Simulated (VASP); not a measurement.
## HfGe3: single point with PBE

HfGe3:

```
CELL_PARAMETERS angstrom
5.73958 0.00000 0.00000
-2.86979 4.97062 0.00000
0.00000 0.00000 5.23367
ATOMIC_POSITIONS crystal
Hf 0.33333 0.66667 0.25000
Hf 0.66667 0.33333 0.75000
Ge 0.82930 0.65860 0.25000
Ge 0.17070 0.82930 0.75000
Ge 0.34140 0.17070 0.25000
Ge 0.17070 0.34140 0.75000
Ge 0.82930 0.17070 0.25000
Ge 0.65860 0.82930 0.75000
```

```yaml
Program: VASP 6.6.1
Task: single point
Functional: PBE
Potentials_or_basis: VASP PAW PBE potentials, release 64 (Hf_pv, Ge_d)
Cutoff: 520 eV
k_mesh: 6 × 6 × 8
Occupations: gaussian, width 0.1 eV
Spin: no spin polarisation
```

```yaml
Pressure: -0.2 GPa
Largest_force: 0.004 eV/Å
Band_gap_on_the_k_mesh: zero (bands 52 and 53 overlap by 2.88 eV)
```

Forces in eV/Å, atoms in the order of the input:
```
Hf   0.000  0.000  0.000
Hf   0.000  0.000  0.000
Ge   0.000 -0.004  0.000
Ge   0.004 -0.002  0.000
Ge   0.004  0.002  0.000
Ge   0.000  0.004  0.000
Ge  -0.004  0.002  0.000
Ge  -0.004 -0.002  0.000
```

Levels at points of the mesh, in eV from the Fermi level:
| k point | band 49 | band 50 | band 51 | band 52 | band 53 | band 54 | band 55 | band 56 |
| --- | --- | --- | --- | --- | --- | --- | --- | --- |
| (0.00, 0.00, 0.00) | -1.86 | -1.73 | -1.73 | -1.53 | -1.53 | 1.08 | 1.43 | 1.72 |
| (0.50, 0.00, 0.00) | -1.75 | -0.84 | -0.37 | 0.08 | 0.35 | 0.44 | 0.68 | 1.37 |
| (0.00, 0.00, 0.50) | -2.59 | -2.59 | 1.35 | 1.35 | 1.51 | 1.51 | 1.51 | 1.51 |
| (0.50, 0.00, 0.50) | -0.68 | -0.68 | -0.45 | -0.45 | -0.17 | -0.17 | 1.29 | 1.29 |

Run time: 20 min on 1 thread of Oxide Virtual Turin-like Processor, with other jobs on the host, peak memory 0.4 GiB.

Caveat: spin-orbit coupling is left out, which moves the levels of the heavy elements.
